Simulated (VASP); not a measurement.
# GaAs (F-43m) in VASP: single point with r2SCAN

Aim: the single point of GaAs with r2SCAN.

Program: VASP 6.6.1. These are calculated values, not measurements. Logs are shortened: lines on timing, memory, paths and dates and some standing lists are left out, and cuts for length are marked.

## 1. The cell of the first run

Symmetry: F-43m, No. 216, cubic system. Conventional cell: a = 5.660 Å, b = 5.660 Å, c = 5.660 Å, α = 90.00°, β = 90.00°, γ = 90.00°. Within 3.2 Å of Ga (site symmetry -43m) lie 4 As at 2.45 Å. As (site symmetry -43m) has 4 Ga at 2.45 Å within 3.2 Å.

## 2. Single point, r2SCAN

File POSCAR:

```
GaAs
1.0
    0.0000000000      2.8298428132      2.8298428132
    2.8298428132      0.0000000000      2.8298428132
    2.8298428132      2.8298428132      0.0000000000
Ga As
1 1
Direct
    0.0000000000      0.0000000000      0.0000000000
    0.2500000000      0.2500000000      0.2500000000
```

File INCAR.step1:

```
ALGO = Normal
EDIFF = 1E-5
ENCUT = 550
GGA = PE
GGA_COMPAT = F
ISMEAR = 0
LASPH = T
LCHARG = F
LREAL = F
LWAVE = T
NBANDS = 16
NELM = 120
PREC = Accurate
SIGMA = 0.02
```

File INCAR.step2:

```
ALGO = Normal
EDIFF = 1E-6
ENCUT = 550
GGA_COMPAT = F
ISIF = 2
ISMEAR = 0
ISTART = 1
LASPH = T
LCHARG = T
LELF = T
LMIXTAU = T
LREAL = F
LVHAR = T
LWAVE = F
METAGGA = R2SCAN
NBANDS = 16
NELM = 120
PREC = Accurate
SIGMA = 0.02
```

File KPOINTS:

```
k-points
0
Gamma
  12 12 12
```

Potentials or basis: VASP PAW PBE potentials, release 64 (Ga_d, As).

Command:

```
$ cat potpaw_PBE.64/Ga_d/POTCAR potpaw_PBE.64/As/POTCAR > POTCAR
$ cp INCAR.step1 INCAR
$ mpirun -np 1 vasp_std > vasp.out
$ cp INCAR.step2 INCAR
$ mpirun -np 1 vasp_std > vasp.out
```

OUTCAR:

```text
EDIFF = 1E-6
   ENCUT = 550
   ISIF = 2
   ISMEAR = 0
   ISTART = 1
   LASPH = T
   LREAL = F
   METAGGA = R2SCAN
   NELM = 120
   PREC = Accurate

 ion  position               nearest neighbor table
   1  0.000  0.000  0.000-   2 2.45   2 2.45   2 2.45   2 2.45
   2  0.250  0.250  0.250-   1 2.45   1 2.45   1 2.45   1 2.45

  LATTYP: Found a face centered cubic cell.
 ALAT       =     5.6596856264

  Lattice vectors:

 A1 = (   0.0000000000,   2.8298428132,   2.8298428132)
 A2 = (   2.8298428132,   0.0000000000,   2.8298428132)
 A3 = (   2.8298428132,   2.8298428132,   0.0000000000)

Analysis of symmetry for initial positions (statically):
=====================================================================
 Subroutine PRICEL returns:
 Original cell was already a primitive cell.

 Routine SETGRP: Setting up the symmetry group for a
 face centered cubic supercell.

 Subroutine GETGRP returns: Found 24 space group operations
 (whereof 24 operations were pure point group operations)
 out of a pool of 48 trial point group operations.

The static configuration has the point symmetry T_d .

Analysis of symmetry for dynamics (positions and initial velocities):
=====================================================================
 Subroutine PRICEL returns:
 Original cell was already a primitive cell.

 Routine SETGRP: Setting up the symmetry group for a
 face centered cubic supercell.

 Subroutine GETGRP returns: Found 24 space group operations
 (whereof 24 operations were pure point group operations)
 out of a pool of 48 trial point group operations.

The dynamic configuration has the point symmetry T_d .

 Subroutine INISYM returns: Found 24 space group operations
 (whereof 24 operations are pure point group operations),
 and found     1 'primitive' translations

----------------------------------------------------------------------------------------

                                     Primitive cell

  volume of cell :      45.3228

  direct lattice vectors                    reciprocal lattice vectors
     0.000000000  2.829842813  2.829842813    -0.176688259  0.176688259  0.176688259
     2.829842813  0.000000000  2.829842813     0.176688259 -0.176688259  0.176688259
     2.829842813  2.829842813  0.000000000     0.176688259  0.176688259 -0.176688259

  length of vectors
     4.002002086  4.002002086  4.002002086     0.306033042  0.306033042  0.306033042

  position of ions in fractional coordinates (direct lattice)
[... 79 lines left out ...]
   EDIFF  = 0.1E-05   stopping-criterion for ELM
   LREAL  =      F    real-space projection
   EDIFFG = 0.1E-04   stopping-criterion for IOM
   NSW    =      0    number of steps for IOM
   IBRION =     -1    ionic relax: 0-MD 1-quasi-New 2-CG
   NFREE  =      0    steps in history (QN), initial steepest desc. (CG)
   ISIF   =      2    stress and relaxation
   ISYM   =      2    0-nonsym 1-usesym 2-fastsym
   POTIM  = 0.5000    time-step for ionic-motion
   TEBEG  =    0.0;   TEEND  =   0.0 temperature during run
   PSTRESS=    0.0 pullay stress
   NELECT =      18.0000    total number of electrons
   NUPDOWN=      -1.0000    fix difference up-down
   EMIN   =  10.00;   EMAX   =-10.00  energy-range for DOS
   EFERMI =   0.00;   METHOD = LEGACY
   ISMEAR =     0;   SIGMA  =   0.02  broadening in eV -4-tet -1-fermi 0-gaus
   EFERMI_NEDOS =   21; number of points for ismear=-14 and -15
   IALGO  =     38    algorithm
   IMIX   =      4    mixing-type and parameters
     AMIX     =   0.40;   BMIX     =  1.00
     AMIX_MAG =   1.60;   BMIX_MAG =  1.00
  volume/ion in A,a.u.               =      22.66       152.93
  Fermi-wavevector in a.u.,A,eV,Ry     =   1.203354  2.274009 19.702059  1.448061
  Thomas-Fermi vector in A             =   2.339110
   LORBIT       =      0    0 simple, 1 ext, 2 COOP (PROOUT), +10 PAW based schemes
   METAGGA = R2SCAN    functional components
   LHFCALC =     F    Hartree Fock is set to
   AEXX    =    0.0000 exact exchange contribution
   IVDW    =     0    specifies the selected vdW correction
   LEPSILON=     F    determine dielectric tensor
   LRPA    =     F    only Hartree local field effects (RPA)
 non-spin polarized calculation
 Gauss-broadening in eV      SIGMA  =   0.02
  energy-cutoff  :      550.00
  volume of cell :       45.32
 maximum number of plane-waves:      1363
   NGX = 15   NGY = 15   NGZ = 15

 number of electron      18.0000011 magnetization

 Free energy of the ion-electron system (eV)
  ---------------------------------------------------
  ext. energy  EPLUGINS =         0.00000000
  ---------------------------------------------------
  free energy    TOTEN  =       -27.05650115 eV

  energy without entropy =      -27.05650115  energy(sigma->0) =      -27.05650115

 E-fermi :   3.7372     XC(G=0): -10.2407

 val. band max:        3.6477884337   @ k =   0.0000   0.0000   0.0000
 cond. band min:       4.6187384556   @ k =   0.0000   0.0000   0.0000
 fundamental gap:      0.9709500219
 Fermi energy:         3.7372267772

 k-point     1 :       0.0000    0.0000    0.0000
  band No.  band energies     occupation
      1     -11.5802      2.00000
      2     -11.5802      2.00000
      3     -11.5802      2.00000
      4     -11.4912      2.00000
      5     -11.4912      2.00000
      6      -9.5393      2.00000
[... 433 lines left out ...]
      3     -11.5516      2.00000
      4     -11.4921      2.00000
      5     -11.4883      2.00000
      6      -7.5013      2.00000
[... 8 lines left out ...]
     15      14.6138      0.00000
     16      15.4744      0.00000

 [... further k-points ...]

------------------------ aborting loop because EDIFF is reached ----------------------------------------

  FORCE on cell =-STRESS in cart. coord.  units (eV):
  Direction    XX          YY          ZZ          XY          YZ          ZX
  --------------------------------------------------------------------------------------
  -------------------------------------------------------------------------------------
  Total        0.1113569      0.1113569      0.1113569      0.0000000      0.0000000      0.0000000
  in kB        3.9365058      3.9365058      3.9365058      0.0000000      0.0000000      0.0000000
  external PRESSURE =       3.9365058 kB  Pullay stress =       0.0000000 kB

 VOLUME and BASIS-vectors are now :
 -----------------------------------------------------------------------------
  energy-cutoff  :      550.00
  volume of cell :       45.32
      direct lattice vectors                 reciprocal lattice vectors
     0.000000000  2.829842813  2.829842813    -0.176688259  0.176688259  0.176688259
     2.829842813  0.000000000  2.829842813     0.176688259 -0.176688259  0.176688259
     2.829842813  2.829842813  0.000000000     0.176688259  0.176688259 -0.176688259

 POSITION                                       TOTAL-FORCE (eV/Angst)
 -----------------------------------------------------------------------------------
      0.00000      0.00000      0.00000        -0.000000     -0.000000      0.000000
      1.41492      1.41492      1.41492         0.000000      0.000000     -0.000000
 -----------------------------------------------------------------------------------
    total drift:                               -0.000001     -0.000001     -0.000000

  FREE ENERGIE OF THE ION-ELECTRON SYSTEM (eV)
  ---------------------------------------------------
  free  energy   TOTEN  =       -27.0565011477 eV

  energy  without entropy=      -27.0565011477  energy(sigma->0) =      -27.05650115
```

OUTCAR.step1:

```text
EDIFF = 1E-5
   ENCUT = 550
   GGA = PE
   ISMEAR = 0
   LASPH = T
[... 676 lines left out ...]
 -----------------------------------------------------------------------------------
      0.00000      0.00000      0.00000        -0.000000     -0.000000     -0.000000
      1.41492      1.41492      1.41492         0.000000      0.000000      0.000000
 -----------------------------------------------------------------------------------
    total drift:                                0.000000      0.000000      0.000001

  FREE ENERGIE OF THE ION-ELECTRON SYSTEM (eV)
  ---------------------------------------------------
  free  energy   TOTEN  =        -8.2547410084 eV

  energy  without entropy=       -8.2547410084  energy(sigma->0) =       -8.25474101
```

OSZICAR.step1:

```text
N       E                     dE             d eps       ncg     rms          rms(c)
DAV:   1     0.869303300509E+02    0.86930E+02   -0.91914E+03  2328   0.160E+03
DAV:   2    -0.146725858591E+01   -0.88398E+02   -0.83799E+02  2600   0.323E+02
DAV:   3    -0.830580555752E+01   -0.68385E+01   -0.68147E+01  2856   0.679E+01
DAV:   4    -0.841181814692E+01   -0.10601E+00   -0.10600E+00  2776   0.944E+00
DAV:   5    -0.841332620447E+01   -0.15081E-02   -0.15080E-02  2992   0.103E+00    0.289E+00
DAV:   6    -0.827292326985E+01    0.14040E+00   -0.21064E-01  3504   0.790E+00    0.175E+00
DAV:   7    -0.825341340867E+01    0.19510E-01   -0.62746E-02  2872   0.180E+00    0.560E-01
DAV:   8    -0.825423179342E+01   -0.81838E-03   -0.10155E-02  2816   0.113E+00    0.108E-01
DAV:   9    -0.825462559213E+01   -0.39380E-03   -0.92928E-04  2832   0.357E-01    0.503E-02
DAV:  10    -0.825469079756E+01   -0.65205E-04   -0.70824E-05  3104   0.875E-02    0.273E-02
DAV:  11    -0.825474071707E+01   -0.49920E-04   -0.69998E-05  2576   0.627E-02    0.304E-03
DAV:  12    -0.825474100838E+01   -0.29131E-06   -0.10675E-06  2208   0.151E-02
   1 F= -.82547410E+01 E0= -.82547410E+01  d E =-.223229E-17
```

Run time: 3.9 min. Hardware: 1 thread of Intel Xeon (Emerald Rapids), shared host; peak memory 0.22 GiB.

What came out:

```
Free energy            : -27.0565 eV
Pressure               : 0.4 GPa
Band gap on the k mesh : 0.97 eV
```

Caveat: the PAW data sets were made with another functional, which shifts forces and pressure a little.
